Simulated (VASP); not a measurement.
# Bi2IBrO2 (Pmma) in VASP: single point with PBEsol

Aim: the single point of Bi2IBrO2 with PBEsol.

All numbers are computed with VASP 6.6.1; they aren't measurements. Logs are shortened: lines on timing, memory, paths and dates and some standing lists are left out, and cuts for length are marked.

## 1. The cell of the first run

Symmetry: Pmma, No. 51, orthorhombic system. The conventional cell has a = 5.564 Å, b = 5.555 Å, c = 9.006 Å, α = 90.00°, β = 90.00°, γ = 90.00°. Bi (site symmetry mm2) has 4 O at 2.33 Å and 2 Br at 3.18 Å within 3.2 Å. Bi (site symmetry mm2) has 4 O at 2.32 Å and 2 Br at 3.19 Å within 3.2 Å. I (site symmetry mm2) has 5 Bi at 3.33 to 4.34 Å and 4 O at 3.66 Å and 6 Br at 3.94 to 4.18 Å and 2 I at 3.97 Å within 4.4 Å. Br (site symmetry mm2) has 5 Bi at 3.18 to 4.03 Å and 4 O at 3.42 Å and 6 I at 3.94 to 4.18 Å within 4.2 Å. O (site symmetry 2) has 4 Bi at 2.32 to 2.33 Å and 4 O at 2.77 to 2.79 Å within 3.1 Å.

## 2. Single point, PBEsol

The input, INCAR:

```
PREC     = Accurate       # precision mode
ENCUT    = 520            # plane-wave cutoff, eV
EDIFF    = 1E-6           # SCF threshold, eV
ISMEAR   = 0              # smearing method
SIGMA    = 0.1            # smearing width, eV
LREAL    = False          # projectors in reciprocal space
LASPH    = True           # aspherical terms in the spheres
NELM     = 100            # most SCF steps
ALGO     = Normal         # electronic algorithm
ISIF     = 2              # what is computed and relaxed
LWAVE    = False          # write WAVECAR
LCHARG   = False          # write CHGCAR
GGA      = PS             # functional
NBANDS   = 68             # bands
```

The input, KPOINTS:

```
regular mesh
0
Gamma
  4 4 4
```

The input, POSCAR:

```
Bi2IBrO2
1.0
    3.9340707653     -3.9340707653      0.0000000000
    3.9279059500      3.9279059500      0.0000000000
    0.0000000000      0.0000000000      9.0063492406
Bi I Br O
4 2 2 4
Direct
    0.7500000000      0.2500000000      0.1390362692
    0.2500000000      0.7500000000      0.1370362522
    0.2500000000      0.2500000000      0.8609637308
    0.7500000000      0.7500000000      0.8629637478
    0.7500000000      0.2500000000      0.6571521012
    0.2500000000      0.2500000000      0.3428478988
    0.2500000000      0.7500000000      0.6900929840
    0.7500000000      0.7500000000      0.3099070160
    0.0000000000      0.0008351321      0.0000000000
    0.5000000000      0.4991648679      0.0000000000
    0.0000000000      0.4991648679      0.0000000000
    0.5000000000      0.0008351321      0.0000000000
```

Potentials or basis: VASP PAW PBE potentials, release 64 (Bi_d, I, Br, O).

On the command line:

```sh
$ cat potpaw_PBE.64/Bi_d/POTCAR potpaw_PBE.64/I/POTCAR potpaw_PBE.64/Br/POTCAR potpaw_PBE.64/O/POTCAR > POTCAR
$ mpirun -np 1 vasp_std > vasp.out
```

OUTCAR:

```text
PREC = Accurate
   ENCUT = 520
   EDIFF = 1E-6
   ISMEAR = 0
   LREAL = False
   LASPH = True
   NELM = 100
   ISIF = 2
   GGA = PS

 ion  position               nearest neighbor table
   1  0.750  0.250  0.139-   9 2.33  10 2.33  11 2.33  12 2.33   8 3.18   8 3.18   6 3.33   6 3.33
                             4 3.73   4 3.73   3 3.74   3 3.74
   2  0.250  0.750  0.137-   9 2.32  10 2.32  11 2.32  12 2.32   8 3.19   8 3.19   6 3.34   6 3.34
                             4 3.72   4 3.72   3 3.73   3 3.73
   3  0.250  0.250  0.861-   9 2.33  10 2.33  11 2.33  12 2.33   7 3.18   7 3.18   5 3.33   5 3.33
                             2 3.73   2 3.73   1 3.74   1 3.74
   4  0.750  0.750  0.863-   9 2.32  10 2.32  11 2.32  12 2.32   7 3.19   7 3.19   5 3.34   5 3.34
                             2 3.72   2 3.72   1 3.73   1 3.73
   5  0.750  0.250  0.657-   3 3.33   3 3.33   4 3.34   4 3.34
   6  0.250  0.250  0.343-   1 3.33   1 3.33   2 3.34   2 3.34
   7  0.250  0.750  0.690-   3 3.18   3 3.18   4 3.19   4 3.19
   8  0.750  0.750  0.310-   1 3.18   1 3.18   2 3.19   2 3.19
   9  0.000  0.001  0.000-   2 2.32   4 2.32   3 2.33   1 2.33
  10  0.500  0.499  0.000-   2 2.32   4 2.32   3 2.33   1 2.33
  11  0.000  0.499  0.000-   2 2.32   4 2.32   3 2.33   1 2.33
  12  0.500  0.001  0.000-   2 2.32   4 2.32   3 2.33   1 2.33

  LATTYP: Found a simple orthorhombic cell.
 ALAT       =     5.5548978662
 B/A-ratio  =     1.0015694916
 C/A-ratio  =     1.6213348035

  Lattice vectors:

 A1 = (  -3.9279059500,  -3.9279059500,   0.0000000000)
 A2 = (   3.9340707653,  -3.9340707653,   0.0000000000)
 A3 = (   0.0000000000,   0.0000000000,   9.0063492406)

Analysis of symmetry for initial positions (statically):
=====================================================================
 Subroutine PRICEL returns:
 Original cell was already a primitive cell.

 Routine SETGRP: Setting up the symmetry group for a
 simple orthorhombic supercell.

 Subroutine GETGRP returns: Found  8 space group operations
 (whereof  2 operations were pure point group operations)
 out of a pool of  8 trial point group operations.

The static configuration has the point symmetry C_2 .
 The point group associated with its full space group is D_2h.

Analysis of symmetry for dynamics (positions and initial velocities):
=====================================================================
 Subroutine PRICEL returns:
 Original cell was already a primitive cell.

 Routine SETGRP: Setting up the symmetry group for a
 simple orthorhombic supercell.

 Subroutine GETGRP returns: Found  8 space group operations
 (whereof  2 operations were pure point group operations)
 out of a pool of  8 trial point group operations.

The dynamic configuration has the point symmetry C_2 .
 The point group associated with its full space group is D_2h.

 Subroutine INISYM returns: Found  8 space group operations
 (whereof  2 operations are pure point group operations),
 and found     1 'primitive' translations

----------------------------------------------------------------------------------------

                                     Primitive cell

  volume of cell :     278.3441

  direct lattice vectors                    reciprocal lattice vectors
     3.934070765 -3.934070765  0.000000000     0.127094816 -0.127094816  0.000000000
     3.927905950  3.927905950  0.000000000     0.127294290  0.127294290  0.000000000
     0.000000000  0.000000000  9.006349241     0.000000000  0.000000000  0.111032781

  length of vectors
     5.563616232  5.554897866  9.006349241     0.179739212  0.180021312  0.111032781

  position of ions in fractional coordinates (direct lattice)
     0.750000000  0.250000000  0.139036269
     0.250000000  0.750000000  0.137036252
     0.250000000  0.250000000  0.860963731
     0.750000000  0.750000000  0.862963748
     0.750000000  0.250000000  0.657152101
     0.250000000  0.250000000  0.342847899
     0.250000000  0.750000000  0.690092984
     0.750000000  0.750000000  0.309907016
     0.000000000  0.000835132  0.000000000
     0.500000000  0.499164868  0.000000000
     0.000000000  0.499164868  0.000000000
     0.500000000  0.000835132  0.000000000

  ion indices of the primitive-cell ions
   primitive index   ion index
                 1           1
                 2           2
                 3           3
                 4           4
                 5           5
                 6           6
                 7           7
                 8           8
                 9           9
                10          10
                11          11
                12          12

----------------------------------------------------------------------------------------

 KPOINTS: regular mesh

Automatic generation of k-mesh.
 Grid dimensions read from file:
 generate k-points for:    4    4    4

 Generating k-lattice:

  Cartesian coordinates                     Fractional coordinates (reciprocal lattice)
     0.031773704 -0.031773704  0.000000000     0.250000000  0.000000000  0.000000000
     0.031823573  0.031823573  0.000000000     0.000000000  0.250000000  0.000000000
     0.000000000  0.000000000  0.027758195     0.000000000  0.000000000  0.250000000

  Length of vectors
     0.044934803  0.045005328  0.027758195

  Shift w.r.t. Gamma in fractional coordinates (k-lattice)
     0.000000000  0.000000000  0.000000000

 Subroutine IBZKPT returns following result:
 ===========================================

 Found     27 irreducible k-points:

 Following reciprocal coordinates:
            Coordinates               Weight
  0.000000  0.000000  0.000000      1.000000
  0.250000  0.000000  0.000000      2.000000
  0.500000  0.000000  0.000000      1.000000
  0.000000  0.250000  0.000000      2.000000
  0.250000  0.250000  0.000000      4.000000
  0.500000  0.250000  0.000000      2.000000
[... 16 lines left out ...]
  0.250000  0.250000  0.500000      4.000000
  0.500000  0.250000  0.500000      2.000000
 [... further k-points ...]
   k-points           NKPTS =     27   k-points in BZ     NKDIM =     27   number of bands    NBANDS=     68
   number of dos      NEDOS =    301   number of ions     NIONS =     12
   total plane-waves  NPLWV = 123480
   dimension x,y,z NGX =    42 NGY =   42 NGZ =   70
   dimension x,y,z NGXF=    84 NGYF=   84 NGZF=  140
   ions per type =               4   2   2   4
   NGX,Y,Z   is equivalent  to a cutoff of  12.55, 12.57, 12.92 a.u.
   NGXF,Y,Z  is equivalent  to a cutoff of  25.10, 25.14, 25.84 a.u.
 SYSTEM =  unknown system
   PREC   = accura    normal or accurate (medium, high low for compatibility)
   ISTART =      0    job   : 0-new  1-cont  2-samecut
   ICHARG =      2    charge: 1-file 2-atom 10-const
   ISPIN  =      1    spin polarized calculation?
   LNONCOLLINEAR =      F non collinear calculations
   LSORBIT =      F    spin-orbit coupling
   LASPH  =      T    aspherical Exc in radial PAW
   ENCUT  =  520.0 eV  38.22 Ry    6.18 a.u.  10.34 10.33 16.75*2*pi/ulx,y,z
   NELM   =    100;   NELMIN=  2; NELMDL= -5     # of ELM steps
   EDIFF  = 0.1E-05   stopping-criterion for ELM
   LREAL  =      F    real-space projection
   EDIFFG = 0.1E-04   stopping-criterion for IOM
   NSW    =      0    number of steps for IOM
   IBRION =     -1    ionic relax: 0-MD 1-quasi-New 2-CG
   NFREE  =      0    steps in history (QN), initial steepest desc. (CG)
   ISIF   =      2    stress and relaxation
   ISYM   =      2    0-nonsym 1-usesym 2-fastsym
   POTIM  = 0.5000    time-step for ionic-motion
   TEBEG  =    0.0;   TEEND  =   0.0 temperature during run
   PSTRESS=    0.0 pullay stress
   NELECT =     112.0000    total number of electrons
   NUPDOWN=      -1.0000    fix difference up-down
   EMIN   =  10.00;   EMAX   =-10.00  energy-range for DOS
   EFERMI =   0.00;   METHOD = LEGACY
   ISMEAR =     0;   SIGMA  =   0.10  broadening in eV -4-tet -1-fermi 0-gaus
   EFERMI_NEDOS =   21; number of points for ismear=-14 and -15
   IALGO  =     38    algorithm
   IMIX   =      4    mixing-type and parameters
     AMIX     =   0.40;   BMIX     =  1.00
     AMIX_MAG =   1.60;   BMIX_MAG =  1.00
  volume/ion in A,a.u.               =      23.20       156.53
  Fermi-wavevector in a.u.,A,eV,Ry     =   1.208612  2.283945 19.874608  1.460742
  Thomas-Fermi vector in A             =   2.344214
   LORBIT       =      0    0 simple, 1 ext, 2 COOP (PROOUT), +10 PAW based schemes
   GGA     = PS    functional components
   LHFCALC =     F    Hartree Fock is set to
   AEXX    =    0.0000 exact exchange contribution
   IVDW    =     0    specifies the selected vdW correction
   LEPSILON=     F    determine dielectric tensor
   LRPA    =     F    only Hartree local field effects (RPA)
 non-spin polarized calculation
 Gauss-broadening in eV      SIGMA  =   0.10
  energy-cutoff  :      520.00
  volume of cell :      278.34
 maximum number of plane-waves:      7533
 NGX is ok and might be reduce to    42
   NGX = 21   NGY = 21   NGZ = 33

 number of electron     112.0000017 magnetization

 Free energy of the ion-electron system (eV)
  ---------------------------------------------------
  ext. energy  EPLUGINS =         0.00000000
  ---------------------------------------------------
  free energy    TOTEN  =       -58.39409966 eV

  energy without entropy =      -58.39409966  energy(sigma->0) =      -58.39409966

 E-fermi :   4.7588     XC(G=0):  -9.8253

 val. band max:        4.2238926261   @ k =   0.5000   0.5000   0.0000
 cond. band min:       6.1487015120   @ k =   0.0000   0.0000   0.2500
 fundamental gap:      1.9248088860
 Fermi energy:         4.7587985714

 k-point     1 :       0.0000    0.0000    0.0000
  band No.  band energies     occupation
      1     -18.1031      2.00000
      2     -18.0949      2.00000
      3     -18.0946      2.00000
      4     -17.9146      2.00000
      5     -17.9130      2.00000
      6     -17.9070      2.00000
[... 60 lines left out ...]
     67      10.3959      0.00000
     68      10.4750      0.00000
[... 1631 lines left out ...]
     67       9.7398      0.00000
     68       9.7398      0.00000

 [... further k-points ...]

------------------------ aborting loop because EDIFF is reached ----------------------------------------

  FORCE on cell =-STRESS in cart. coord.  units (eV):
  Direction    XX          YY          ZZ          XY          YZ          ZX
  --------------------------------------------------------------------------------------
  -------------------------------------------------------------------------------------
  Total        0.3631744      0.3631744      0.4086617     -0.0041906      0.0000000      0.0000000
  in kB        2.0904690      2.0904690      2.3522989     -0.0241218      0.0000000      0.0000000
  external PRESSURE =       2.1777456 kB  Pullay stress =       0.0000000 kB

 VOLUME and BASIS-vectors are now :
 -----------------------------------------------------------------------------
  energy-cutoff  :      520.00
  volume of cell :      278.34
      direct lattice vectors                 reciprocal lattice vectors
     3.934070765 -3.934070765  0.000000000     0.127094816 -0.127094816  0.000000000
     3.927905950  3.927905950  0.000000000     0.127294290  0.127294290  0.000000000
     0.000000000  0.000000000  9.006349241     0.000000000  0.000000000  0.111032781

 POSITION                                       TOTAL-FORCE (eV/Angst)
 -----------------------------------------------------------------------------------
      3.93253     -1.96858      1.25221         0.000000      0.000000      0.035089
      3.92945      1.96241      1.23420         0.000000      0.000000      0.062036
      1.96549     -0.00154      7.75414         0.000000      0.000000     -0.035089
      5.89648     -0.00462      7.77215        -0.000000      0.000000     -0.062036
      3.93253     -1.96858      5.91854        -0.000000      0.000000      0.013841
      1.96549     -0.00154      3.08781         0.000000      0.000000     -0.013841
      3.92945      1.96241      6.21522        -0.000000      0.000000      0.006443
      5.89648     -0.00462      2.79113         0.000000      0.000000     -0.006443
      0.00328      0.00328      0.00000         0.005044      0.005044     -0.000000
      3.92771     -0.00636      0.00000        -0.005044     -0.005044     -0.000000
      1.96067      1.96067      0.00000        -0.005044     -0.005044     -0.000000
      1.97032     -1.96376      0.00000         0.005044      0.005044     -0.000000
 -----------------------------------------------------------------------------------
    total drift:                                0.000000      0.000000     -0.000000

  FREE ENERGIE OF THE ION-ELECTRON SYSTEM (eV)
  ---------------------------------------------------
  free  energy   TOTEN  =       -58.3940996621 eV

  energy  without entropy=      -58.3940996621  energy(sigma->0) =      -58.39409966
```

Run time: 11 min. Hardware: 1 thread of Intel Xeon (Emerald Rapids), shared host; peak memory 0.62 GiB.

Results:

```
Free energy            : -58.3941 eV
Pressure               : 0.2 GPa
Largest force          : 0.062 eV/Å
Band gap on the k mesh : 1.92 eV (least direct gap 2.10 eV)
```

Forces on the atoms (eV/Å):
```
Bi   0.000  0.000  0.035
Bi   0.000  0.000  0.062
Bi   0.000  0.000 -0.035
Bi   0.000  0.000 -0.062
I    0.000  0.000  0.014
I    0.000  0.000 -0.014
Br   0.000  0.000  0.006
Br   0.000  0.000 -0.006
O    0.005  0.005  0.000
O   -0.005 -0.005  0.000
O   -0.005 -0.005  0.000
O    0.005  0.005  0.000
```

Caveat: the PAW data sets were made with another functional, which shifts forces and pressure a little; spin-orbit coupling is left out, which moves the levels of the heavy elements. A k mesh can miss the band edges.
